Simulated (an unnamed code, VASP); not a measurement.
**ZnO2 in VASP and in the unnamed code**

```xyz
12
Lattice="4.7552 0.2966 0.2966 0.2966 4.7552 0.2966 0.2966 0.2966 4.7552" Properties=species:S:1:pos:R:3 pbc="T T T"
Zn    0.2966    2.5259    2.5259
Zn    2.5259    2.5259    0.2966
Zn    2.5259    0.2966    2.5259
Zn    0.0000    0.0000    0.0000
O     2.2577    0.8095    4.4870
O     0.8095    4.4870    2.2577
O     4.4870    2.2577    0.8095
O     3.1427    3.1427    3.1427
O     2.2058    2.2058    2.2058
O     0.8615    3.0907    4.5390
O     4.5390    0.8615    3.0907
O     3.0907    4.5390    0.8615
```

Alike in both runs: task single point; functional LDA; k mesh 6 × 6 × 6; occupations gaussian, width 0.05 eV; no spin polarisation.

|  | VASP | unnamed code |
| --- | --- | --- |
| version | VASP 6.6.1 | unnamed code |
| potentials or method | VASP PAW LDA potentials, release 64 (Zn, O), cutoff 600 eV | scalar-relativistic, plane waves, PAW |
| valence electrons in the cell | 96 | 96 |

VASP gave:

```
gap on the k mesh at the Fermi level (eV)                     : none
pressure (GPa)                                                : 12.1
traceless stress, the component that is largest in VASP (GPa) : -12.89
rms of the force components (eV/Å)                            : 0.992
```

Q: What did the unnamed code give for the same quantities?

A: gap on the k mesh at the Fermi level (eV): none; pressure (GPa): 10.4; traceless stress, the component that is largest in VASP (GPa): -12.68; rms of the force components (eV/Å): 0.829.

The unnamed code warns that its potentials were made for another functional, while VASP's fit it. LDA's correlation is that of Perdew and Zunger in VASP and of Perdew and Wang (1992) in the unnamed code. Atom by atom the forces differ by 0.176 eV/Å (rms over components). A gap of «none» marks a metal or a gap that the smearing closes.

Time and hardware:

- unnamed code: 7.8 s of wall time on 4 threads of an Arm Neoverse V1, started by `dft run input.yaml --threads 4 --pin off --max-ram 8192MiB --backend cpu --events-out ev --progress --plain --runs-dir out`.

Each run was timed once on a host shared with other jobs, which can slow it. A time includes anything else that the run computed. The unnamed code was a development build.
